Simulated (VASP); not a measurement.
Set up this calculation in VASP 6.6.1, as the native input.

- Task: single point
- Functional: r2SCAN
- Potentials or basis: VASP PAW PBE potentials, release 64 (Nb_sv, H)
- Cutoff: 550 eV
- k mesh: 7 × 7 × 7, shifted
- Occupations: fermi-dirac, width 0.1 eV
- Spin: no spin polarisation
- Dipole correction: no
- Further INCAR settings: ALGO = Normal; EDIFF = 1e-06; NBANDS = 14

Crystal: NbH2.

```
Nb H
1.0
    -0.03127    2.14907    2.24799
     2.19164   -0.02734    2.24406
     2.16835    2.12185   -0.00405
Nb H
1 2
Direct
  0.01835 0.01981 0.97826
  0.22312 0.25566 0.27123
  0.73664 0.71329 0.79391
```

The input as run:

POSCAR

```
NbH2
1.0
   -0.0312730000      2.1490670000      2.2479920000
    2.1916370000     -0.0273390000      2.2440570000
    2.1683500000      2.1218460000     -0.0040520000
Nb H
1 2
Direct
    0.0183470000      0.0198100000      0.9782620000
    0.2231180000      0.2556600000      0.2712330000
    0.7366400000      0.7132890000      0.7939130000
```

INCAR.step1

```
PREC     = Accurate       # precision mode
ENCUT    = 550            # plane-wave cutoff, eV
ISMEAR   = -1             # smearing method
SIGMA    = 0.1            # smearing width, eV
LREAL    = F              # projectors in reciprocal space
LASPH    = T              # aspherical terms in the spheres
NELM     = 120            # most SCF steps
NBANDS   = 14             # bands
GGA      = PE             # functional
ALGO     = Normal         # electronic algorithm
EDIFF    = 1E-5           # SCF threshold, eV
LWAVE    = T              # write WAVECAR
LCHARG   = F              # write CHGCAR
GGA_COMPAT= F
```

INCAR.step2

```
PREC     = Accurate       # precision mode
ENCUT    = 550            # plane-wave cutoff, eV
EDIFF    = 1E-6           # SCF threshold, eV
ISMEAR   = -1             # smearing method
SIGMA    = 0.1            # smearing width, eV
LREAL    = F              # projectors in reciprocal space
LASPH    = T              # aspherical terms in the spheres
NELM     = 120            # most SCF steps
ALGO     = Normal         # electronic algorithm
ISIF     = 2              # what is computed and relaxed
LWAVE    = F              # write WAVECAR
LCHARG   = F              # write CHGCAR
METAGGA  = R2SCAN         # meta-GGA
LMIXTAU  = T            
NBANDS   = 14             # bands
ISTART   = 1            
GGA_COMPAT= F
```

KPOINTS

```
Automatic mesh
0
Gamma
  7 7 7
  0 0 0.5
```

Potentials or basis: VASP PAW PBE potentials, release 64 (Nb_sv, H).

The run is started by

```bash
$ cat potpaw_PBE.64/Nb_sv/POTCAR potpaw_PBE.64/H/POTCAR > POTCAR
$ cp INCAR.step1 INCAR
$ mpirun -np 1 vasp_std > vasp.out
$ cp INCAR.step2 INCAR
$ mpirun -np 1 vasp_std > vasp.out
```

It gave:

```
Pressure               : 26.3 GPa
Largest force          : 2.010 eV/Å
Band gap on the k mesh : zero (an odd number of electrons rules out a gap without spin polarisation)
```

Caveat: the stress differs along the axes, from 21 to 30 GPa; the PAW data sets were made with another functional, which shifts forces and pressure a little; an odd number of electrons without spin polarisation forces a metal; a magnetic or distorted state may lie lower.

It used 140 s of CPU time on 1 thread of Intel Xeon 8481C, on a shared host.
